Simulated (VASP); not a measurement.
# Bi (Im-3m) in VASP: relaxation of cell and atoms with LDA

Aim: the relaxation of cell and atoms of Bi with LDA.

Everything below comes from runs of VASP 6.6.1. Logs are shortened: lines on timing, memory, paths and dates and some standing lists are left out, and cuts for length are marked.

## (1) The cell of the first run

The structure is cubic, space group Im-3m (No. 229). Conventional cell: a = 3.963 Å, b = 3.963 Å, c = 3.963 Å, α = 90.00°, β = 90.00°, γ = 90.00°. Bi (site symmetry m-3m) has 14 Bi at 3.43 to 3.96 Å within 4.5 Å.

This isn't the form of Bi at room conditions, which is rhombohedral.

## (2) Relaxation of cell and atoms, LDA

File INCAR:

```
ALGO = Normal
EDIFF = 1E-7
EDIFFG = -0.002
ENCUT = 500
GGA = CA
GGA_COMPAT = False
IBRION = 2
ISIF = 3
ISMEAR = -1
LASPH = True
LCHARG = False
LREAL = False
LWAVE = False
NELM = 120
NELMIN = 4
NSW = 100
PREC = Accurate
SIGMA = 0.1
```

File KPOINTS:

```
k-points
0
Gamma
  12 12 12
```

File POSCAR:

```
Bi
1.0
   -1.9814305318      1.9814305318      1.9814305318
    1.9814305318     -1.9814305318      1.9814305318
    1.9814305318      1.9814305318     -1.9814305318
Bi
1
Direct
    0.0000000000      0.0000000000      0.0000000000
```

Potentials or basis: VASP PAW LDA potentials, release 64 (Bi_d).

On the command line:

```
cat potpaw_LDA.64/Bi_d/POTCAR > POTCAR
mpirun -np 1 vasp_std > vasp.out
```

OUTCAR:

```text
EDIFF = 1E-7
   EDIFFG = -0.002
   ENCUT = 500
   GGA = CA
   IBRION = 2
   ISIF = 3
   ISMEAR = -1
   LASPH = True
   LREAL = False
   NELM = 120
   NELMIN = 4
   NSW = 100
   PREC = Accurate

 ion  position               nearest neighbor table
   1  0.000  0.000  0.000-

  LATTYP: Found a body centered cubic cell.
 ALAT       =     3.9628610636

  Lattice vectors:

 A1 = (  -1.9814305318,   1.9814305318,   1.9814305318)
 A2 = (   1.9814305318,  -1.9814305318,   1.9814305318)
 A3 = (   1.9814305318,   1.9814305318,  -1.9814305318)

Analysis of symmetry for initial positions (statically):
=====================================================================
 Subroutine PRICEL returns:
 Original cell was already a primitive cell.

 Routine SETGRP: Setting up the symmetry group for a
 body centered cubic supercell.

 Subroutine GETGRP returns: Found 48 space group operations
 (whereof 48 operations were pure point group operations)
 out of a pool of 48 trial point group operations.

The static configuration has the point symmetry O_h .

Analysis of symmetry for dynamics (positions and initial velocities):
=====================================================================
 Subroutine PRICEL returns:
 Original cell was already a primitive cell.

 Routine SETGRP: Setting up the symmetry group for a
 body centered cubic supercell.

 Subroutine GETGRP returns: Found 48 space group operations
 (whereof 48 operations were pure point group operations)
 out of a pool of 48 trial point group operations.

The dynamic configuration has the point symmetry O_h .

 Subroutine INISYM returns: Found 48 space group operations
 (whereof 48 operations are pure point group operations),
 and found     1 'primitive' translations

----------------------------------------------------------------------------------------

                                     Primitive cell

  volume of cell :      31.1169

  direct lattice vectors                    reciprocal lattice vectors
    -1.981430532  1.981430532  1.981430532     0.000000000  0.252342937  0.252342937
     1.981430532 -1.981430532  1.981430532     0.252342937  0.000000000  0.252342937
     1.981430532  1.981430532 -1.981430532     0.252342937  0.252342937  0.000000000

  length of vectors
     3.431938353  3.431938353  3.431938353     0.356866804  0.356866804  0.356866804

  position of ions in fractional coordinates (direct lattice)
     0.000000000  0.000000000  0.000000000

  ion indices of the primitive-cell ions
   primitive index   ion index
                 1           1

----------------------------------------------------------------------------------------

 KPOINTS: k-points

Automatic generation of k-mesh.
 Grid dimensions read from file:
 generate k-points for:   12   12   12

 Generating k-lattice:

  Cartesian coordinates                     Fractional coordinates (reciprocal lattice)
     0.000000000  0.021028578  0.021028578     0.083333333  0.000000000  0.000000000
     0.021028578  0.000000000  0.021028578     0.000000000  0.083333333  0.000000000
     0.021028578  0.021028578  0.000000000     0.000000000  0.000000000  0.083333333

  Length of vectors
     0.029738900  0.029738900  0.029738900

  Shift w.r.t. Gamma in fractional coordinates (k-lattice)
     0.000000000  0.000000000  0.000000000

 Subroutine IBZKPT returns following result:
 ===========================================

 Found     72 irreducible k-points:

 Following reciprocal coordinates:
            Coordinates               Weight
  0.000000  0.000000  0.000000      1.000000
  0.083333  0.000000  0.000000     12.000000
  0.166667  0.000000  0.000000     12.000000
  0.250000  0.000000  0.000000     12.000000
  0.333333  0.000000  0.000000     12.000000
  0.416667  0.000000  0.000000     12.000000
[... 16 lines left out ...]
  0.333333  0.083333  0.083333     24.000000
  0.416667  0.083333  0.083333     12.000000
 [... further k-points ...]
   k-points           NKPTS =     72   k-points in BZ     NKDIM =     72   number of bands    NBANDS=     11
   number of dos      NEDOS =    301   number of ions     NIONS =      1
   total plane-waves  NPLWV =  21952
   dimension x,y,z NGX =    28 NGY =   28 NGZ =   28
   dimension x,y,z NGXF=    56 NGYF=   56 NGZF=   56
   ions per type =               1
   NGX,Y,Z   is equivalent  to a cutoff of  13.56, 13.56, 13.56 a.u.
   NGXF,Y,Z  is equivalent  to a cutoff of  27.13, 27.13, 27.13 a.u.
 SYSTEM =  unknown system
   PREC   = accura    normal or accurate (medium, high low for compatibility)
   ISTART =      0    job   : 0-new  1-cont  2-samecut
   ICHARG =      2    charge: 1-file 2-atom 10-const
   ISPIN  =      1    spin polarized calculation?
   LNONCOLLINEAR =      F non collinear calculations
   LSORBIT =      F    spin-orbit coupling
   LASPH  =      T    aspherical Exc in radial PAW
   ENCUT  =  500.0 eV  36.75 Ry    6.06 a.u.   6.26  6.26  6.26*2*pi/ulx,y,z
   NELM   =    120;   NELMIN=  4; NELMDL= -5     # of ELM steps
   EDIFF  = 0.1E-06   stopping-criterion for ELM
   LREAL  =      F    real-space projection
   EDIFFG = -.2E-02   stopping-criterion for IOM
   NSW    =    100    number of steps for IOM
   IBRION =      2    ionic relax: 0-MD 1-quasi-New 2-CG
   NFREE  =      1    steps in history (QN), initial steepest desc. (CG)
   ISIF   =      3    stress and relaxation
   ISYM   =      2    0-nonsym 1-usesym 2-fastsym
   POTIM  = 0.5000    time-step for ionic-motion
   TEBEG  =    0.0;   TEEND  =   0.0 temperature during run
   PSTRESS=    0.0 pullay stress
   NELECT =      15.0000    total number of electrons
   NUPDOWN=      -1.0000    fix difference up-down
   EMIN   =  10.00;   EMAX   =-10.00  energy-range for DOS
   EFERMI =   0.00;   METHOD = LEGACY
   ISMEAR =    -1;   SIGMA  =   0.10  broadening in eV -4-tet -1-fermi 0-gaus
   EFERMI_NEDOS =   21; number of points for ismear=-14 and -15
   IALGO  =     38    algorithm
   IMIX   =      4    mixing-type and parameters
     AMIX     =   0.40;   BMIX     =  1.00
     AMIX_MAG =   1.60;   BMIX_MAG =  1.00
  volume/ion in A,a.u.               =      31.12       209.99
  Fermi-wavevector in a.u.,A,eV,Ry     =   1.283630  2.425708 22.418388  1.647705
  Thomas-Fermi vector in A             =   2.415871
   LORBIT       =      0    0 simple, 1 ext, 2 COOP (PROOUT), +10 PAW based schemes
   GGA     = CA    functional components
   LHFCALC =     F    Hartree Fock is set to
   AEXX    =    0.0000 exact exchange contribution
   IVDW    =     0    specifies the selected vdW correction
   LEPSILON=     F    determine dielectric tensor
   LRPA    =     F    only Hartree local field effects (RPA)
 conjugate gradient relaxation of ions
 non-spin polarized calculation
  energy-cutoff  :      500.00
  volume of cell :       31.12
 maximum number of plane-waves:       803
 NGX is ok and might be reduce to    28

--------------------------------------- Ionic step        1  -------------------------------------------

 number of electron      14.9999994 magnetization

 Free energy of the ion-electron system (eV)
  ---------------------------------------------------
  ext. energy  EPLUGINS =         0.00000000
  ---------------------------------------------------
  free energy    TOTEN  =        -4.46452821 eV

  energy without entropy =       -4.44622530  energy(sigma->0) =       -4.45537675

------------------------ aborting loop because EDIFF is reached ----------------------------------------

  FORCE on cell =-STRESS in cart. coord.  units (eV):
  Direction    XX          YY          ZZ          XY          YZ          ZX
  --------------------------------------------------------------------------------------
  -------------------------------------------------------------------------------------
  Total       -0.6673045     -0.6673045     -0.6673045     -0.0000000      0.0000000     -0.0000000
  in kB      -34.3588073    -34.3588073    -34.3588073     -0.0000000      0.0000000     -0.0000000
  external PRESSURE =     -34.3588073 kB  Pullay stress =       0.0000000 kB
[... 86 lines left out ...]
  FREE ENERGIE OF THE ION-ELECTRON SYSTEM (eV)
  ---------------------------------------------------
  free  energy   TOTEN  =        -4.4859022816 eV

  energy  without entropy=       -4.4696123850  energy(sigma->0) =       -4.47775733

[... ionic steps 4 to 17 ...]

--------------------------------------- Ionic step       18  -------------------------------------------

 number of electron      15.0000005 magnetization

------------------------ aborting loop because EDIFF is reached ----------------------------------------

  FORCE on cell =-STRESS in cart. coord.  units (eV):
  Direction    XX          YY          ZZ          XY          YZ          ZX
  --------------------------------------------------------------------------------------
  -------------------------------------------------------------------------------------
  Total        0.0044968      0.0044968      0.0044968      0.0000000     -0.0000000      0.0000000
  in kB        0.2464283      0.2464283      0.2464283      0.0000000     -0.0000000      0.0000000
  external PRESSURE =       0.2464283 kB  Pullay stress =       0.0000000 kB
[... 55 lines left out ...]
  energy  without entropy=       -4.4696222662  energy(sigma->0) =       -4.47776231

--------------------------------------- Ionic step       20  -------------------------------------------

 number of electron      15.0000005 magnetization

 Free energy of the ion-electron system (eV)
  ---------------------------------------------------
  ext. energy  EPLUGINS =         0.00000000
  ---------------------------------------------------
  free energy    TOTEN  =        -4.48590240 eV

  energy without entropy =       -4.46962106  energy(sigma->0) =       -4.47776173

 E-fermi :   8.5251     XC(G=0): -10.8307

 val. band max:        8.1683789298   @ k =   0.2500   0.1667   0.1667
 cond. band min:       8.5317269167   @ k =  -0.4167   0.5000   0.0833
 fundamental gap:      0.3633479869
 Fermi energy:         8.5251030870

 k-point     1 :       0.0000    0.0000    0.0000
  band No.  band energies     occupation
      1     -14.5558      2.00000
      2     -14.5558      2.00000
      3     -14.5558      2.00000
      4     -14.3949      2.00000
      5     -14.3949      2.00000
      6      -5.5065      2.00000
      7      13.9851      0.00000
      8      13.9851      0.00000
      9      13.9851      0.00000
     10      18.5430      0.00000
     11      19.0070      0.00000
[... 309 lines left out ...]
 k-point    24 :       0.4167    0.0833    0.0833
  band No.  band energies     occupation
      1     -14.5906      2.00000
      2     -14.5164      2.00000
      3     -14.4036      2.00000
      4     -14.4032      2.00000
      5     -14.3209      2.00000
      6      -1.9747      2.00000
      7       3.3761      2.00000
      8       8.5974      0.65357
      9      10.4383      0.00000
     10      16.9494      0.00000
     11      18.2951      0.00000

 [... further k-points ...]

------------------------ aborting loop because EDIFF is reached ----------------------------------------

  FORCE on cell =-STRESS in cart. coord.  units (eV):
  Direction    XX          YY          ZZ          XY          YZ          ZX
  --------------------------------------------------------------------------------------
  -------------------------------------------------------------------------------------
  Total        0.0015508      0.0015508      0.0015508     -0.0000000     -0.0000000     -0.0000000
  in kB        0.0849795      0.0849795      0.0849795     -0.0000000     -0.0000000     -0.0000000
  external PRESSURE =       0.0849795 kB  Pullay stress =       0.0000000 kB
[... 16 lines left out ...]
  FREE ENERGIE OF THE ION-ELECTRON SYSTEM (eV)
  ---------------------------------------------------
  free  energy   TOTEN  =        -4.4859024013 eV

  energy  without entropy=       -4.4696210599  energy(sigma->0) =       -4.47776173

 reached required accuracy - stopping structural energy minimisation
```

Wall time 2.7 min (1 thread of Intel Xeon (Emerald Rapids), shared host); peak memory 0.16 GiB.

What came out:

```
Free energy                           : -4.4859 eV
Relaxed volume                        : 29.24 Å³/atom
Relaxed cell                          : a = 3.361 Å, b = 3.361 Å, c = 3.361 Å, α = 109.47°, β = 109.47°, γ = 109.47°
Space group after relaxing (to 0.1 Å) : Im-3m (No. 229)
Energy gained by relaxing             : 21.4 meV/atom
Ionic steps                           : 20
Pressure after relaxing               : 0.0 GPa
Band gap on the k mesh                : zero (an odd number of electrons rules out a gap without spin polarisation)
```

The path:
```tsv
step	energy change (eV)	largest force (eV/Å)	pressure (GPa)	volume (Å³)
1	0.0000	0.0000	-3.44	31.12
2	-0.0135	0.0000	2.55	28.21
3	-0.0214	0.0000	0.02	29.25
4	-0.0214	0.0000	-0.10	29.28
5	-0.0214	0.0000	-0.09	29.28
6	-0.0214	0.0000	-0.09	29.28
7	-0.0214	0.0000	-0.07	29.28
8	-0.0214	0.0000	-0.07	29.27
9	-0.0214	0.0000	-0.07	29.27
10	-0.0214	0.0000	-0.07	29.27
11	-0.0214	0.0000	-0.07	29.27
12	-0.0214	0.0000	-0.07	29.27
13	-0.0214	0.0000	-0.06	29.26
14	-0.0214	0.0000	-0.05	29.24
15	-0.0214	0.0000	0.09	29.21
16	-0.0214	0.0000	0.02	29.23
17	-0.0214	0.0000	0.03	29.23
18	-0.0214	0.0000	0.02	29.24
19	-0.0214	0.0000	0.01	29.24
20	-0.0214	0.0000	0.01	29.24
```

Final structure:
```yaml
crystal:
  lattice:
    - [-1.94075, 1.94075, 1.94075]
    - [1.94075, -1.94075, 1.94075]
    - [1.94075, 1.94075, -1.94075]
  atoms:
    - { symbol: Bi, position: [0.00000, 0.00000, 0.00000] }
```

Levels at points of the mesh, in eV from the Fermi level:
```
           k point  band 5  band 6  band 7  band 8  band 9  band 10
(0.00, 0.00, 0.00)  -22.92  -14.03    5.46    5.46    5.46    10.02
(0.50, 0.00, 0.00)  -22.82  -10.63   -5.49    1.60    3.55     6.23
(0.50, 0.50, 0.50)  -22.84   -8.24   -2.01   -2.01   -2.01     3.50
```

Caveat: spin-orbit coupling is left out, which moves the levels of the heavy elements.

The gap in the log of VASP goes by the Fermi energy; the results here count the filled bands.